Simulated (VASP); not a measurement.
Runs of VASP 6.6.1 on LiH. The structure is that of space group Fm-3m (No. 225), or close to it. The cells are those of the table. 

| level | cell | k mesh | smearing | grid for exact exchange (PRECFOCK) | share of exact exchange | screening parameter | gap on the mesh (eV) |
| --- | --- | --- | --- | --- | --- | --- | --- |
| PBE | a = 2.800, b = 2.800, c = 2.768 Å, angles 60.4, 60.4, 59.2°, 2 atoms | 10 × 10 × 10 | fermi-dirac 0.02 eV | - | - | - | 2.67 |
| PBE | a = 2.833, b = 2.814, c = 2.814 Å, angles 60.4, 59.8, 59.8°, 2 atoms | 10 × 10 × 10 | fermi-dirac 0.02 eV | - | - | - | 2.84 |
| HSE06 | a = 2.833, b = 2.814, c = 2.814 Å, angles 60.4, 59.8, 59.8°, 2 atoms | 8 × 8 × 8 | gaussian 0.01 eV | Normal | 0.25 | 0.2079 1/Å | (b) |
| HSE06 | a = 2.800, b = 2.800, c = 2.768 Å, angles 60.4, 60.4, 59.2°, 2 atoms | 8 × 8 × 8 | gaussian 0.01 eV | Normal | 0.25 | 0.2079 1/Å | 3.65 |
| r2SCAN | a = 2.800, b = 2.800, c = 2.768 Å, angles 60.4, 60.4, 59.2°, 2 atoms | 10 × 10 × 10 | gaussian 0.01 eV | - | - | - | (c) |
| PBE | a = 2.855 Å, angles 61.2°, 2 atoms | 10 × 10 × 10 | fermi-dirac 0.02 eV | - | - | - | 3.01 |
| r2SCAN | a = 2.855 Å, angles 61.2°, 2 atoms | 10 × 10 × 10 | gaussian 0.01 eV | - | - | - | 3.61 |
| r2SCAN | a = 2.833, b = 2.814, c = 2.814 Å, angles 60.4, 59.8, 59.8°, 2 atoms | 10 × 10 × 10 | gaussian 0.01 eV | - | - | - | (a) |

Alike in all rows: task single point; potentials or basis VASP PAW PBE potentials, release 64 (Li_sv, H); no spin polarisation; cutoff (eV) 520.

Task: Fill in the values left out.

Result: (a) 3.44; (b) 3.82; (c) 3.27.

A k mesh can miss the band edges.

Wall time of the runs with 2 atoms in the input: PBE single point (3 runs), 6.2 to 7.7 s each; r2SCAN single point (3 runs), 23 to 38 s each; HSE06 single point (2 runs), 4.1 to 4.4 min each. They ran on one MPI rank of Intel Xeon 6975P-C (Granite Rapids). Launch command: `mpirun -np 1 vasp_std > vasp.out`. Each time covers all that its run computed. The hosts were shared, so the times are rough.
